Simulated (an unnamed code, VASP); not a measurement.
**Ca in VASP and in the unnamed code**

```
Ca
1.0
    -2.26948    2.26948    2.26948
     2.26948   -2.26948    2.26948
     2.26948    2.26948   -2.26948
Ca
1
Direct
  0.00000 0.00000 0.00000
```

Change from the starting cell: volume scaled by 1.04.

Alike in both runs: task single point; functional r2SCAN; dispersion rVV10; k mesh 8 × 8 × 8; occupations tetrahedron; no spin polarisation.

|  | VASP | unnamed code |
| --- | --- | --- |
| version | VASP 6.6.1 | unnamed code |
| potentials or method | VASP PAW PBE potentials, release 64 (Ca_sv) | unnamed-code PAW |
| plane-wave cutoff (eV) | 520 | 500 |
| valence electrons in the cell | 10 | 10 |

```csv
,VASP,unnamed code,unnamed code less VASP
gap on the k mesh at the Fermi level (eV),none,none,-
pressure (GPa),-1.5,-1.5,-0.03
```

VASP's potentials were made for PBE, not for r2SCAN. A gap of «none» marks a metal or a gap that the smearing closes.

Cost of the runs:

- unnamed code: 4.4 s of wall time on 1 thread of an Intel Xeon at 2.6 GHz (Ice Lake), started by `dft run input.yaml --threads 1 --pin off --max-ram 2560MiB --backend cpu --events-out ev --progress --plain --runs-dir out`.

Each time is that of a single run on a shared host, so it is rough. A run may also have computed things that aren't shown. The unnamed code was a development build.
